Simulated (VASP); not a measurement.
# Ga3Sb2N (Imm2) in VASP: single point with PBE

Aim: the single point of Ga3Sb2N with PBE.

Everything below comes from runs of VASP 6.6.1. Logs are shortened: lines on timing, memory, paths and dates and some standing lists are left out, and cuts for length are marked.

### 1 The cell of the first run

It takes space group Imm2 (No. 44, orthorhombic). Conventional cell: a = 3.985 Å, b = 12.083 Å, c = 5.623 Å, α = 90.00°, β = 90.00°, γ = 90.00°. Within 2.6 Å of N (site symmetry mm2) lie 4 Ga at 1.96 to 2.21 Å. Within 2.9 Å of Ga (site symmetry mm2) lie 2 N at 2.21 Å and 2 Sb at 2.70 Å. Within 2.6 Å of Ga (site symmetry m) lie 1 N at 1.96 Å. Within 3.5 Å of Sb (site symmetry m) lie 4 Ga at 2.65 to 2.70 Å.

### 2 Single point, PBE

INCAR reads:

```
  PREC = Accurate
  ENCUT = 520
  EDIFF = 1E-7
  ISMEAR = -1
  SIGMA = 0.02
  LREAL = False
  LASPH = True
  NELM = 80
  ALGO = Normal
  ISIF = 2
  LWAVE = False
  LCHARG = False
  GGA = PE
  NBANDS = 36
```

KPOINTS reads:

```
regular mesh
0
Gamma
  8 8 8
```

POSCAR reads:

```
Ga3Sb2N
1.0
   -1.9923197193      6.0413151860      2.8114769304
    1.9923197193     -6.0413151860      2.8114769304
    1.9923197193      6.0413151860     -2.8114769304
N Ga Sb
1 3 2
Direct
   -0.0007788937     -0.0007788937      0.0000000000
    0.1685985646      0.6685985646      0.5000000000
    0.6647189255      0.7973304793      0.8673884462
    0.9299420331      0.7973304793      0.1326115538
    0.3296572091     -0.0062403148      0.3358975238
    0.6578621614     -0.0062403148      0.6641024762
```

Potentials or basis: VASP PAW PBE potentials, release 64 (N, Ga_d, Sb).

The run is started by

```sh
$ cat potpaw_PBE.64/N/POTCAR potpaw_PBE.64/Ga_d/POTCAR potpaw_PBE.64/Sb/POTCAR > POTCAR
$ mpirun -np 1 vasp_std > vasp.out
```

OUTCAR:

```text
PREC = Accurate
   ENCUT = 520
   EDIFF = 1E-7
   ISMEAR = -1
   LREAL = False
   LASPH = True
   NELM = 80
   ISIF = 2
   GGA = PE

 ion  position               nearest neighbor table
   1  0.999  0.999  0.000-   4 1.96   3 1.96   2 2.21   2 2.21
   2  0.169  0.669  0.500-   1 2.21   1 2.21   5 2.70   6 2.70
   3  0.665  0.797  0.867-   1 1.96   5 2.65   5 2.65   6 2.69
   4  0.930  0.797  0.133-   1 1.96   6 2.65   6 2.65   5 2.69
   5  0.330  0.994  0.336-   3 2.65   3 2.65   4 2.69   2 2.70
   6  0.658  0.994  0.664-   4 2.65   4 2.65   3 2.69   2 2.70

  LATTYP: Found a body centered orthorhombic cell.
 ALAT       =     3.9846394386
 B/A-ratio  =     1.4111575081
 C/A-ratio  =     3.0323020585

  Lattice vectors:

 A1 = (   1.9923197193,  -6.0413151860,  -2.8114769304)
 A2 = (  -1.9923197193,  -6.0413151860,   2.8114769304)
 A3 = (  -1.9923197193,   6.0413151860,  -2.8114769304)

Analysis of symmetry for initial positions (statically):
=====================================================================
 Subroutine PRICEL returns:
 Original cell was already a primitive cell.

 Routine SETGRP: Setting up the symmetry group for a
 body centered orthorhombic supercell.

 Subroutine GETGRP returns: Found  4 space group operations
 (whereof  4 operations were pure point group operations)
 out of a pool of  8 trial point group operations.

The static configuration has the point symmetry C_2v.

Analysis of symmetry for dynamics (positions and initial velocities):
=====================================================================
 Subroutine PRICEL returns:
 Original cell was already a primitive cell.

 Routine SETGRP: Setting up the symmetry group for a
 body centered orthorhombic supercell.

 Subroutine GETGRP returns: Found  4 space group operations
 (whereof  4 operations were pure point group operations)
 out of a pool of  8 trial point group operations.

The dynamic configuration has the point symmetry C_2v.

 Subroutine INISYM returns: Found  4 space group operations
 (whereof  4 operations are pure point group operations),
 and found     1 'primitive' translations

----------------------------------------------------------------------------------------

                                     Primitive cell

  volume of cell :     135.3583

  direct lattice vectors                    reciprocal lattice vectors
    -1.992319719  6.041315186  2.811476930     0.000000000  0.082763436  0.177842469
     1.992319719 -6.041315186  2.811476930     0.250963736  0.000000000  0.177842469
     1.992319719  6.041315186 -2.811476930     0.250963736  0.082763436  0.000000000

  length of vectors
     6.954942816  6.954942816  6.954942816     0.196157412  0.307588590  0.264258553

  position of ions in fractional coordinates (direct lattice)
     0.999221106  0.999221106  0.000000000
     0.168598565  0.668598565  0.500000000
     0.664718925  0.797330479  0.867388446
     0.929942033  0.797330479  0.132611554
     0.329657209  0.993759685  0.335897524
     0.657862161  0.993759685  0.664102476

  ion indices of the primitive-cell ions
   primitive index   ion index
                 1           1
                 2           2
                 3           3
                 4           4
                 5           5
                 6           6

----------------------------------------------------------------------------------------

 KPOINTS: regular mesh

Automatic generation of k-mesh.
 Grid dimensions read from file:
 generate k-points for:    8    8    8

 Generating k-lattice:

  Cartesian coordinates                     Fractional coordinates (reciprocal lattice)
     0.000000000  0.010345429  0.022230309     0.125000000  0.000000000  0.000000000
     0.031370467  0.000000000  0.022230309     0.000000000  0.125000000 -0.000000000
     0.031370467  0.010345429  0.000000000     0.000000000 -0.000000000  0.125000000

  Length of vectors
     0.024519676  0.038448574  0.033032319

  Shift w.r.t. Gamma in fractional coordinates (k-lattice)
     0.000000000  0.000000000  0.000000000

 Subroutine IBZKPT returns following result:
 ===========================================

 Found     95 irreducible k-points:

 Following reciprocal coordinates:
            Coordinates               Weight
  0.000000  0.000000  0.000000      1.000000
  0.125000 -0.000000  0.000000      4.000000
  0.250000 -0.000000  0.000000      4.000000
  0.375000  0.000000  0.000000      4.000000
  0.500000 -0.000000  0.000000      2.000000
  0.000000  0.125000 -0.000000      4.000000
[... 16 lines left out ...]
  0.125000  0.375000  0.000000      8.000000
  0.250000  0.375000  0.000000      8.000000
 [... further k-points ...]
   k-points           NKPTS =     95   k-points in BZ     NKDIM =     95   number of bands    NBANDS=     36
   number of dos      NEDOS =    301   number of ions     NIONS =      6
   total plane-waves  NPLWV = 157464
   dimension x,y,z NGX =    54 NGY =   54 NGZ =   54
   dimension x,y,z NGXF=   108 NGYF=  108 NGZF=  108
   ions per type =               1   3   2
   NGX,Y,Z   is equivalent  to a cutoff of  12.91, 12.91, 12.91 a.u.
   NGXF,Y,Z  is equivalent  to a cutoff of  25.82, 25.82, 25.82 a.u.
 SYSTEM =  unknown system
   PREC   = accura    normal or accurate (medium, high low for compatibility)
   ISTART =      0    job   : 0-new  1-cont  2-samecut
   ICHARG =      2    charge: 1-file 2-atom 10-const
   ISPIN  =      1    spin polarized calculation?
   LNONCOLLINEAR =      F non collinear calculations
   LSORBIT =      F    spin-orbit coupling
   LASPH  =      T    aspherical Exc in radial PAW
   ENCUT  =  520.0 eV  38.22 Ry    6.18 a.u.  12.93 12.93 12.93*2*pi/ulx,y,z
   NELM   =     80;   NELMIN=  2; NELMDL= -5     # of ELM steps
   EDIFF  = 0.1E-06   stopping-criterion for ELM
   LREAL  =      F    real-space projection
   EDIFFG = 0.1E-05   stopping-criterion for IOM
   NSW    =      0    number of steps for IOM
   IBRION =     -1    ionic relax: 0-MD 1-quasi-New 2-CG
   NFREE  =      0    steps in history (QN), initial steepest desc. (CG)
   ISIF   =      2    stress and relaxation
   ISYM   =      2    0-nonsym 1-usesym 2-fastsym
   POTIM  = 0.5000    time-step for ionic-motion
   TEBEG  =    0.0;   TEEND  =   0.0 temperature during run
   PSTRESS=    0.0 pullay stress
   NELECT =      54.0000    total number of electrons
   NUPDOWN=      -1.0000    fix difference up-down
   EMIN   =  10.00;   EMAX   =-10.00  energy-range for DOS
   EFERMI =   0.00;   METHOD = LEGACY
   ISMEAR =    -1;   SIGMA  =   0.02  broadening in eV -4-tet -1-fermi 0-gaus
   EFERMI_NEDOS =   21; number of points for ismear=-14 and -15
   IALGO  =     38    algorithm
   IMIX   =      4    mixing-type and parameters
     AMIX     =   0.40;   BMIX     =  1.00
     AMIX_MAG =   1.60;   BMIX_MAG =  1.00
  volume/ion in A,a.u.               =      22.56       152.24
  Fermi-wavevector in a.u.,A,eV,Ry     =   1.205159  2.277421 19.761218  1.452409
  Thomas-Fermi vector in A             =   2.340864
   LORBIT       =      0    0 simple, 1 ext, 2 COOP (PROOUT), +10 PAW based schemes
   GGA     = PE    functional components
   LHFCALC =     F    Hartree Fock is set to
   AEXX    =    0.0000 exact exchange contribution
   IVDW    =     0    specifies the selected vdW correction
   LEPSILON=     F    determine dielectric tensor
   LRPA    =     F    only Hartree local field effects (RPA)
 non-spin polarized calculation
  energy-cutoff  :      520.00
  volume of cell :      135.36
 maximum number of plane-waves:      3669
 NGX is ok and might be reduce to    54
   NGX = 25   NGY = 25   NGZ = 25

 number of electron      54.0000003 magnetization

 Free energy of the ion-electron system (eV)
  ---------------------------------------------------
  ext. energy  EPLUGINS =         0.00000000
  ---------------------------------------------------
  free energy    TOTEN  =       -25.39244283 eV

  energy without entropy =      -25.39138194  energy(sigma->0) =      -25.39191238

 E-fermi :   5.4442     XC(G=0):  -9.7323

 val. band max:        5.4159521814   @ k =  -0.1250  -0.1250   0.1250
 cond. band min:       5.4480528176   @ k =   0.5000   0.5000   0.5000
 fundamental gap:      0.0321006361
 Fermi energy:         5.4442323926

 k-point     1 :       0.0000    0.0000    0.0000
  band No.  band energies     occupation
      1     -10.7549      2.00000
      2      -9.8614      2.00000
      3      -9.8174      2.00000
      4      -9.8169      2.00000
      5      -9.7537      2.00000
      6      -9.7431      2.00000
[... 28 lines left out ...]
     35      10.5069      0.00000
     36      11.8116      0.00000

 k-point     2 :       0.1250   -0.0000    0.0000
  band No.  band energies     occupation
      1     -10.7540      2.00000
      2      -9.8625      2.00000
      3      -9.8171      2.00000
      4      -9.8168      2.00000
      5      -9.7541      2.00000
      6      -9.7437      2.00000
[... 28 lines left out ...]
     35      10.8016      0.00000
     36      11.3995      0.00000

 k-point     3 :       0.2500   -0.0000    0.0000
  band No.  band energies     occupation
      1     -10.7519      2.00000
      2      -9.8650      2.00000
      3      -9.8166      2.00000
      4      -9.8163      2.00000
      5      -9.7553      2.00000
      6      -9.7449      2.00000
[... 28 lines left out ...]
     35      10.8021      0.00000
     36      10.9067      0.00000
[... 742 lines left out ...]
 k-point    23 :       0.1250    0.3750    0.0000
  band No.  band energies     occupation
      1     -10.6967      2.00000
      2      -9.8605      2.00000
      3      -9.8179      2.00000
      4      -9.7694      2.00000
      5      -9.7627      2.00000
      6      -9.7403      2.00000
[... 28 lines left out ...]
     35      10.9024      0.00000
     36      11.2880      0.00000

 k-point    24 :       0.2500    0.3750    0.0000
  band No.  band energies     occupation
      1     -10.6965      2.00000
      2      -9.8617      2.00000
      3      -9.8182      2.00000
      4      -9.7712      2.00000
      5      -9.7626      2.00000
      6      -9.7379      2.00000
[... 28 lines left out ...]
     35      10.9467      0.00000
     36      11.3022      0.00000

 [... further k-points ...]
[... 5 lines left out ...]
  --------------------------------------------------------------------------------------
  -------------------------------------------------------------------------------------
  Total        0.0917680      0.0642898      0.0730469      0.0000000      0.0000000      0.0000000
  in kB        1.0862174      0.7609702      0.8646245      0.0000000      0.0000000      0.0000000
  external PRESSURE =       0.9039373 kB  Pullay stress =       0.0000000 kB

 VOLUME and BASIS-vectors are now :
 -----------------------------------------------------------------------------
  energy-cutoff  :      520.00
  volume of cell :      135.36
      direct lattice vectors                 reciprocal lattice vectors
    -1.992319719  6.041315186  2.811476930     0.000000000  0.082763436  0.177842469
     1.992319719 -6.041315186  2.811476930     0.250963736  0.000000000  0.177842469
     1.992319719  6.041315186 -2.811476930     0.250963736  0.082763436  0.000000000

 POSITION                                       TOTAL-FORCE (eV/Angst)
 -----------------------------------------------------------------------------------
      0.00000      0.00000      5.61857         0.000000     -0.000000      0.003783
      1.99232     -0.00000      0.94802         0.000000      0.000000      0.005388
      1.99232      4.43902      1.67188         0.000000     -0.009411     -0.000497
     -0.00000      1.60230      4.48335         0.000000      0.009411     -0.000497
      1.99232     -1.98279      2.77639        -0.000000     -0.003270     -0.004089
      1.99232      1.98279      2.77639        -0.000000      0.003270     -0.004089
 -----------------------------------------------------------------------------------
    total drift:                               -0.000000     -0.000001     -0.001054

  FREE ENERGIE OF THE ION-ELECTRON SYSTEM (eV)
  ---------------------------------------------------
  free  energy   TOTEN  =       -25.3924428266 eV

  energy  without entropy=      -25.3913819397  energy(sigma->0) =      -25.39191238
```

It used 1900 s of CPU time on 1 thread of AMD EPYC 7R13 Processor (Zen 3), with other jobs on the host.

Results:

- Free energy: -25.3924 eV
- Pressure: 0.1 GPa
- Largest force: 0.009 eV/Å
- Band gap on the k mesh: zero (band 27 reaches 5.55 eV, above the bottom of band 28 at 5.38 eV)

Forces on the atoms (eV/Å):
```
N    0.000  0.000  0.004
Ga   0.000  0.000  0.005
Ga   0.000 -0.009  0.000
Ga   0.000  0.009  0.000
Sb   0.000 -0.003 -0.004
Sb   0.000  0.003 -0.004
```

Caveat: spin-orbit coupling is left out, which moves the levels of the heavy elements.
